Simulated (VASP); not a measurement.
# B3As4 (I-43d) in VASP: notebook

The runs below take B3As4 through single point, with PBE.

Everything below comes from runs of VASP 6.6.1. Logs are shortened: lines on timing, memory, paths and dates and some standing lists are left out, and cuts for length are marked.

### Step 1. The cell of the first run

Symmetry: I-43d, No. 220, cubic system. The conventional cell has a = 7.577 Å, b = 7.577 Å, c = 7.577 Å, α = 90.00°, β = 90.00°, γ = 90.00°. Within 2.7 Å of B (site symmetry -4) lie 4 As at 2.05 Å. Within 2.7 Å of As (site symmetry 3) lie 3 B at 2.05 Å.

### Step 2. Single point, PBE

INCAR reads:

```
SYSTEM = B3As4
PREC = Accurate ; ENCUT = 500
EDIFF = 1E-6 ; ISMEAR = 0
SIGMA = 0.2 ; LREAL = .False.
LASPH = .True. ; NELM = 120
ALGO = Normal ; ISIF = 2
LWAVE = .False. ; LCHARG = .True.
GGA = PE ; LELF = .True.
LVHAR = .True. ; NBANDS = 42
GGA_COMPAT = .False.
```

KPOINTS reads:

```
regular mesh
0
Gamma
  4 4 4
  0 0 0
```

POSCAR reads:

```
B3As4
1.0
   -3.7885442083      3.7885442083      3.7885442083
    3.7885442083     -3.7885442083      3.7885442083
    3.7885442083      3.7885442083     -3.7885442083
B As
6 8
Direct
    0.1250000000      0.8750000000      0.2500000000
    0.2500000000      0.1250000000      0.8750000000
    0.8750000000      0.2500000000      0.1250000000
    0.7500000000      0.3750000000      0.6250000000
    0.6250000000      0.7500000000      0.3750000000
    0.3750000000      0.6250000000      0.7500000000
    0.5000000000      0.0000000000      0.4409062712
    0.0590937288      0.0590937288      0.0590937288
    1.0000000000      0.4409062712      0.5000000000
    0.5000000000      0.0000000000      0.9409062712
    0.5590937288      0.5590937288      0.5590937288
    1.0000000000      0.9409062712      0.5000000000
    0.9409062712      0.5000000000      0.0000000000
    0.4409062712      0.5000000000      0.0000000000
```

Potentials or basis: VASP PAW PBE potentials, release 64 (B, As).

Launch:

```sh
> cat potpaw_PBE.64/B/POTCAR potpaw_PBE.64/As/POTCAR > POTCAR
> mpirun -np 1 vasp_std > vasp.out
```

OUTCAR:

```text
SYSTEM = B3As4
   PREC = Accurate
   ENCUT = 500
   EDIFF = 1E-6
   ISMEAR = 0
   LREAL = .False.
   LASPH = .True.
   NELM = 120
   ISIF = 2
   GGA = PE

 ion  position               nearest neighbor table
   1  0.125  0.875  0.250-   7 2.05   8 2.05  12 2.05  13 2.05
   2  0.250  0.125  0.875-   8 2.05  10 2.05  12 2.05  14 2.05
   3  0.875  0.250  0.125-   8 2.05   9 2.05  10 2.05  13 2.05
   4  0.750  0.375  0.625-   7 2.05   9 2.05  11 2.05  13 2.05
   5  0.625  0.750  0.375-   7 2.05  11 2.05  12 2.05  14 2.05
   6  0.375  0.625  0.750-   9 2.05  10 2.05  11 2.05  14 2.05
   7  0.500  0.000  0.441-   1 2.05   4 2.05   5 2.05
   8  0.059  0.059  0.059-   1 2.05   2 2.05   3 2.05
   9  0.000  0.441  0.500-   3 2.05   4 2.05   6 2.05
  10  0.500  0.000  0.941-   2 2.05   3 2.05   6 2.05
  11  0.559  0.559  0.559-   4 2.05   5 2.05   6 2.05
  12  0.000  0.941  0.500-   1 2.05   2 2.05   5 2.05
  13  0.941  0.500  0.000-   1 2.05   3 2.05   4 2.05
  14  0.441  0.500  0.000-   2 2.05   5 2.05   6 2.05

  LATTYP: Found a body centered cubic cell.
 ALAT       =     7.5770884166

  Lattice vectors:

 A1 = (  -3.7885442083,   3.7885442083,   3.7885442083)
 A2 = (   3.7885442083,  -3.7885442083,   3.7885442083)
 A3 = (   3.7885442083,   3.7885442083,  -3.7885442083)

Analysis of symmetry for initial positions (statically):
=====================================================================
 Subroutine PRICEL returns:
 Original cell was already a primitive cell.

 Routine SETGRP: Setting up the symmetry group for a
 body centered cubic supercell.

 Subroutine GETGRP returns: Found 24 space group operations
 (whereof  3 operations were pure point group operations)
 out of a pool of 48 trial point group operations.

The static configuration has the point symmetry C_3 .
 The point group associated with its full space group is T_d .

Analysis of symmetry for dynamics (positions and initial velocities):
=====================================================================
 Subroutine PRICEL returns:
 Original cell was already a primitive cell.

 Routine SETGRP: Setting up the symmetry group for a
 body centered cubic supercell.

 Subroutine GETGRP returns: Found 24 space group operations
 (whereof  3 operations were pure point group operations)
 out of a pool of 48 trial point group operations.

The dynamic configuration has the point symmetry C_3 .
 The point group associated with its full space group is T_d .

 Subroutine INISYM returns: Found 24 space group operations
 (whereof  3 operations are pure point group operations),
 and found     1 'primitive' translations

----------------------------------------------------------------------------------------

                                     Primitive cell

  volume of cell :     217.5089

  direct lattice vectors                    reciprocal lattice vectors
    -3.788544208  3.788544208  3.788544208     0.000000000  0.131976816  0.131976816
     3.788544208 -3.788544208  3.788544208     0.131976816  0.000000000  0.131976816
     3.788544208  3.788544208 -3.788544208     0.131976816  0.131976816  0.000000000

  length of vectors
     6.561951055  6.561951055  6.561951055     0.186643402  0.186643402  0.186643402

  position of ions in fractional coordinates (direct lattice)
     0.125000000  0.875000000  0.250000000
     0.250000000  0.125000000  0.875000000
     0.875000000  0.250000000  0.125000000
     0.750000000  0.375000000  0.625000000
     0.625000000  0.750000000  0.375000000
     0.375000000  0.625000000  0.750000000
     0.500000000  0.000000000  0.440906271
     0.059093729  0.059093729  0.059093729
     0.000000000  0.440906271  0.500000000
     0.500000000  0.000000000  0.940906271
     0.559093729  0.559093729  0.559093729
     0.000000000  0.940906271  0.500000000
     0.940906271  0.500000000  0.000000000
     0.440906271  0.500000000  0.000000000

  ion indices of the primitive-cell ions
   primitive index   ion index
                 1           1
                 2           2
                 3           3
                 4           4
                 5           5
                 6           6
                 7           7
                 8           8
                 9           9
                10          10
                11          11
                12          12
                13          13
                14          14

----------------------------------------------------------------------------------------

 KPOINTS: regular mesh

Automatic generation of k-mesh.
 Grid dimensions read from file:
 generate k-points for:    4    4    4

 Generating k-lattice:

  Cartesian coordinates                     Fractional coordinates (reciprocal lattice)
     0.000000000  0.032994204  0.032994204     0.250000000  0.000000000  0.000000000
     0.032994204  0.000000000  0.032994204     0.000000000  0.250000000  0.000000000
     0.032994204  0.032994204  0.000000000     0.000000000  0.000000000  0.250000000

  Length of vectors
     0.046660851  0.046660851  0.046660851

  Shift w.r.t. Gamma in fractional coordinates (k-lattice)
     0.000000000  0.000000000  0.000000000

 Subroutine IBZKPT returns following result:
 ===========================================

 Found      8 irreducible k-points:

 Following reciprocal coordinates:
            Coordinates               Weight
  0.000000  0.000000  0.000000      1.000000
  0.250000  0.000000  0.000000     12.000000
  0.500000  0.000000  0.000000      6.000000
  0.250000  0.250000  0.000000     24.000000
  0.250000  0.250000  0.250000      2.000000
 -0.250000  0.250000  0.250000      6.000000
  0.500000  0.500000  0.250000     12.000000
  0.500000  0.500000  0.500000      1.000000
   k-points           NKPTS =      8   k-points in BZ     NKDIM =      8   number of bands    NBANDS=     42
   number of dos      NEDOS =    301   number of ions     NIONS =     14
   total plane-waves  NPLWV = 110592
   dimension x,y,z NGX =    48 NGY =   48 NGZ =   48
   dimension x,y,z NGXF=    96 NGYF=   96 NGZF=   96
   ions per type =               6   8
   NGX,Y,Z   is equivalent  to a cutoff of  12.16, 12.16, 12.16 a.u.
   NGXF,Y,Z  is equivalent  to a cutoff of  24.32, 24.32, 24.32 a.u.
 SYSTEM =  B3As4
   PREC   = accura    normal or accurate (medium, high low for compatibility)
   ISTART =      0    job   : 0-new  1-cont  2-samecut
   ICHARG =      2    charge: 1-file 2-atom 10-const
   ISPIN  =      1    spin polarized calculation?
   LNONCOLLINEAR =      F non collinear calculations
   LSORBIT =      F    spin-orbit coupling
   LASPH  =      T    aspherical Exc in radial PAW
   ENCUT  =  500.0 eV  36.75 Ry    6.06 a.u.  11.96 11.96 11.96*2*pi/ulx,y,z
   NELM   =    120;   NELMIN=  2; NELMDL= -5     # of ELM steps
   EDIFF  = 0.1E-05   stopping-criterion for ELM
   LREAL  =      F    real-space projection
   EDIFFG = 0.1E-04   stopping-criterion for IOM
   NSW    =      0    number of steps for IOM
   IBRION =     -1    ionic relax: 0-MD 1-quasi-New 2-CG
   NFREE  =      0    steps in history (QN), initial steepest desc. (CG)
   ISIF   =      2    stress and relaxation
   ISYM   =      2    0-nonsym 1-usesym 2-fastsym
   POTIM  = 0.5000    time-step for ionic-motion
   TEBEG  =    0.0;   TEEND  =   0.0 temperature during run
   PSTRESS=    0.0 pullay stress
   NELECT =      58.0000    total number of electrons
   NUPDOWN=      -1.0000    fix difference up-down
   EMIN   =  10.00;   EMAX   =-10.00  energy-range for DOS
   EFERMI =   0.00;   METHOD = LEGACY
   ISMEAR =     0;   SIGMA  =   0.20  broadening in eV -4-tet -1-fermi 0-gaus
   EFERMI_NEDOS =   21; number of points for ismear=-14 and -15
   IALGO  =     38    algorithm
   IMIX   =      4    mixing-type and parameters
     AMIX     =   0.40;   BMIX     =  1.00
     AMIX_MAG =   1.60;   BMIX_MAG =  1.00
  volume/ion in A,a.u.               =      15.54       104.84
  Fermi-wavevector in a.u.,A,eV,Ry     =   1.053720  1.991242 15.106894  1.110325
  Thomas-Fermi vector in A             =   2.188852
   LORBIT       =      0    0 simple, 1 ext, 2 COOP (PROOUT), +10 PAW based schemes
   GGA     = PE    functional components
   LHFCALC =     F    Hartree Fock is set to
   AEXX    =    0.0000 exact exchange contribution
   IVDW    =     0    specifies the selected vdW correction
   LEPSILON=     F    determine dielectric tensor
   LRPA    =     F    only Hartree local field effects (RPA)
 non-spin polarized calculation
 Gauss-broadening in eV      SIGMA  =   0.20
  energy-cutoff  :      500.00
  volume of cell :      217.51
 maximum number of plane-waves:      5594
   NGX = 23   NGY = 23   NGZ = 23

 number of electron      57.9999999 magnetization

 Free energy of the ion-electron system (eV)
  ---------------------------------------------------
  ext. energy  EPLUGINS =         0.00000000
  ---------------------------------------------------
  free energy    TOTEN  =       -74.42966086 eV

  energy without entropy =      -74.40838860  energy(sigma->0) =      -74.41902473

 E-fermi :   5.4715     XC(G=0): -10.2532

 val. band max:        5.3199713664   @ k =   0.5000   0.0000   0.0000
 cond. band min:       5.5527885162   @ k =  -0.2500   0.2500   0.2500
 fundamental gap:      0.2328171498
 Fermi energy:         5.4715331202

 k-point     1 :       0.0000    0.0000    0.0000
  band No.  band energies     occupation
      1      -9.6073      2.00000
      2      -6.8812      2.00000
      3      -6.8812      2.00000
      4      -6.8812      2.00000
      5      -6.1216      2.00000
      6      -6.1216      2.00000
[... 341 lines left out ...]
     40      11.5785      0.00000
     41      11.5786      0.00000
 [bands above 41 left out]

------------------------ aborting loop because EDIFF is reached ----------------------------------------

  FORCE on cell =-STRESS in cart. coord.  units (eV):
  Direction    XX          YY          ZZ          XY          YZ          ZX
  --------------------------------------------------------------------------------------
  -------------------------------------------------------------------------------------
  Total        0.2967646      0.2967646      0.2967646     -0.0000000     -0.0000000      0.0000000
  in kB        2.1859772      2.1859772      2.1859772     -0.0000000     -0.0000000      0.0000000
  external PRESSURE =       2.1859772 kB  Pullay stress =       0.0000000 kB

 VOLUME and BASIS-vectors are now :
 -----------------------------------------------------------------------------
  energy-cutoff  :      500.00
  volume of cell :      217.51
      direct lattice vectors                 reciprocal lattice vectors
    -3.788544208  3.788544208  3.788544208     0.000000000  0.131976816  0.131976816
     3.788544208 -3.788544208  3.788544208     0.131976816  0.000000000  0.131976816
     3.788544208  3.788544208 -3.788544208     0.131976816  0.131976816  0.000000000

 POSITION                                       TOTAL-FORCE (eV/Angst)
 -----------------------------------------------------------------------------------
      3.78854     -1.89427      2.84141         0.000000     -0.000000     -0.000000
      2.84141      3.78854     -1.89427         0.000000     -0.000000     -0.000000
     -1.89427      2.84141      3.78854         0.000000     -0.000000     -0.000000
      0.94714      3.78854      1.89427         0.000000     -0.000000     -0.000000
      1.89427      0.94714      3.78854         0.000000     -0.000000     -0.000000
      3.78854      1.89427      0.94714         0.000000     -0.000000     -0.000000
     -0.22388      3.56467      0.22388        -0.015755     -0.015755      0.015755
      0.22388      0.22388      0.22388         0.015755      0.015755      0.015755
      3.56467      0.22388     -0.22388        -0.015755      0.015755     -0.015755
      1.67039      5.45894     -1.67039        -0.015755     -0.015755      0.015755
      2.11815      2.11815      2.11815         0.015755      0.015755      0.015755
      5.45894     -1.67039      1.67039        -0.015755      0.015755     -0.015755
     -1.67039      1.67039      5.45894         0.015755     -0.015755     -0.015755
      0.22388     -0.22388      3.56467         0.015755     -0.015755     -0.015755
 -----------------------------------------------------------------------------------
    total drift:                                0.000000      0.000000      0.000001

  FREE ENERGIE OF THE ION-ELECTRON SYSTEM (eV)
  ---------------------------------------------------
  free  energy   TOTEN  =       -74.4296608615 eV

  energy  without entropy=      -74.4083886019  energy(sigma->0) =      -74.41902473
```

Run time: 83 s. Hardware: 1 thread of Intel Xeon 8481C, shared host; peak memory 0.34 GiB.

Results:

* Free energy: -74.4297 eV
* Pressure: 0.2 GPa
* Largest force: 0.027 eV/Å
* Band gap on the k mesh: zero (bands 29 and 30 overlap by 2.38 eV)

Forces on the atoms (eV/Å):
```
B    0.000  0.000  0.000
B    0.000  0.000  0.000
B    0.000  0.000  0.000
B    0.000  0.000  0.000
B    0.000  0.000  0.000
B    0.000  0.000  0.000
As  -0.016 -0.016  0.016
As   0.016  0.016  0.016
As  -0.016  0.016 -0.016
As  -0.016 -0.016  0.016
As   0.016  0.016  0.016
As  -0.016  0.016 -0.016
As   0.016 -0.016 -0.016
As   0.016 -0.016 -0.016
```

### Step 3. Single point, PBE

This run uses another cell than the first one, of 15.68 Å³/atom.

INCAR reads:

```
SYSTEM = B3As4
ALGO     = Normal         ! electronic algorithm
EDIFF    = 1E-6           ! SCF threshold, eV
ENCUT    = 500            ! plane-wave cutoff, eV
GGA      = PE             ! functional
GGA_COMPAT= .False.      
ISIF     = 2              ! what is computed and relaxed
ISMEAR   = 0              ! smearing method
LASPH    = .True.         ! aspherical terms in the spheres
LCHARG   = .True.         ! write CHGCAR
LELF     = .True.         ! ELF
LREAL    = .False.        ! projectors in reciprocal space
LVHAR    = .True.       
LWAVE    = .False.        ! write WAVECAR
NBANDS   = 42             ! bands
NELM     = 120            ! most SCF steps
PREC     = Accurate       ! precision mode
SIGMA    = 0.1            ! smearing width, eV
```

KPOINTS reads:

```
k-points
0
Gamma
  4 4 4
  0 0 0
```

POSCAR reads:

```
B3As4
1.0
   -3.8004180818      3.8004180818      3.8004180818
    3.8004180818     -3.8004180818      3.8004180818
    3.8004180818      3.8004180818     -3.8004180818
B As
6 8
Direct
    0.1250000000      0.8750000000      0.2500000000
    0.2500000000      0.1250000000      0.8750000000
    0.8750000000      0.2500000000      0.1250000000
    0.7500000000      0.3750000000      0.6250000000
    0.6250000000      0.7500000000      0.3750000000
    0.3750000000      0.6250000000      0.7500000000
    0.5000000000      0.0000000000      0.4410363550
    0.0589636450      0.0589636450      0.0589636450
    0.0000000000      0.4410363550      0.5000000000
    0.5000000000      0.0000000000      0.9410363550
    0.5589636450      0.5589636450      0.5589636450
    0.0000000000      0.9410363550      0.5000000000
    0.9410363550      0.5000000000      0.0000000000
    0.4410363550      0.5000000000      0.0000000000
```

Potentials or basis: VASP PAW PBE potentials, release 64 (B, As).

Launch:

```sh
> cat potpaw_PBE.64/B/POTCAR potpaw_PBE.64/As/POTCAR > POTCAR
> mpirun -np 1 vasp_std > vasp.out
```

OUTCAR:

```text
SYSTEM = B3As4
   EDIFF = 1E-6
   ENCUT = 500
   GGA = PE
   ISIF = 2
   ISMEAR = 0
   LASPH = .True.
   LREAL = .False.
   NELM = 120
   PREC = Accurate

 ion  position               nearest neighbor table
   1  0.125  0.875  0.250-   7 2.06   8 2.06  12 2.06  13 2.06
   2  0.250  0.125  0.875-   8 2.06  10 2.06  12 2.06  14 2.06
   3  0.875  0.250  0.125-   8 2.06   9 2.06  10 2.06  13 2.06
   4  0.750  0.375  0.625-   7 2.06   9 2.06  11 2.06  13 2.06
   5  0.625  0.750  0.375-   7 2.06  11 2.06  12 2.06  14 2.06
   6  0.375  0.625  0.750-   9 2.06  10 2.06  11 2.06  14 2.06
   7  0.500  0.000  0.441-   1 2.06   4 2.06   5 2.06
[... 574 lines left out ...]
      direct lattice vectors                 reciprocal lattice vectors
    -3.800418082  3.800418082  3.800418082     0.000000000  0.131564472  0.131564472
     3.800418082 -3.800418082  3.800418082     0.131564472  0.000000000  0.131564472
     3.800418082  3.800418082 -3.800418082     0.131564472  0.131564472  0.000000000

 POSITION                                       TOTAL-FORCE (eV/Angst)
 -----------------------------------------------------------------------------------
      3.80042     -1.90021      2.85031        -0.000000      0.000000     -0.000000
      2.85031      3.80042     -1.90021        -0.000000      0.000000     -0.000000
     -1.90021      2.85031      3.80042        -0.000000      0.000000     -0.000000
      0.95010      3.80042      1.90021        -0.000000      0.000000     -0.000000
      1.90021      0.95010      3.80042        -0.000000      0.000000     -0.000000
      3.80042      1.90021      0.95010        -0.000000      0.000000     -0.000000
     -0.22409      3.57633      0.22409        -0.025889     -0.025889      0.025889
      0.22409      0.22409      0.22409         0.025889      0.025889      0.025889
      3.57633      0.22409     -0.22409        -0.025889      0.025889     -0.025889
      1.67612      5.47654     -1.67612        -0.025889     -0.025889      0.025889
      2.12430      2.12430      2.12430         0.025889      0.025889      0.025889
      5.47654     -1.67612      1.67612        -0.025889      0.025889     -0.025889
     -1.67612      1.67612      5.47654         0.025889     -0.025889     -0.025889
      0.22409     -0.22409      3.57633         0.025889     -0.025889     -0.025889
 -----------------------------------------------------------------------------------
    total drift:                                0.000001      0.000001      0.000001

  FREE ENERGIE OF THE ION-ELECTRON SYSTEM (eV)
  ---------------------------------------------------
  free  energy   TOTEN  =       -74.4179336052 eV

  energy  without entropy=      -74.4140901411  energy(sigma->0) =      -74.41601187
```

stdout:

```text
POSCAR found type information on POSCAR B As
 POSCAR found :  2 types and      14 ions
 scaLAPACK will be used
 LDA part: xc-table for (Slater+PW92), standard interpolation
 POSCAR, INCAR and KPOINTS ok, starting setup
 FFT: planning ... GRIDC
 FFT: planning ... GRID_SOFT
 FFT: planning ... GRID
 WAVECAR not read
 entering main loop
```

Run time: 95 s. Hardware: 1 thread of Intel Xeon 8481C, shared host; peak memory 0.34 GiB.

What came out:

```yaml
Free_energy: -74.4179 eV
Pressure: -0.8 GPa
Largest_force: 0.045 eV/Å
Band_gap_on_the_k_mesh: zero (bands 29 and 30 overlap by 2.33 eV)
```

Forces on the atoms (eV/Å):
```
B    0.000  0.000  0.000
B    0.000  0.000  0.000
B    0.000  0.000  0.000
B    0.000  0.000  0.000
B    0.000  0.000  0.000
B    0.000  0.000  0.000
As  -0.026 -0.026  0.026
As   0.026  0.026  0.026
As  -0.026  0.026 -0.026
As  -0.026 -0.026  0.026
As   0.026  0.026  0.026
As  -0.026  0.026 -0.026
As   0.026 -0.026 -0.026
As   0.026 -0.026 -0.026
```

The gap in the log of VASP goes by the Fermi energy; the results here count the filled bands.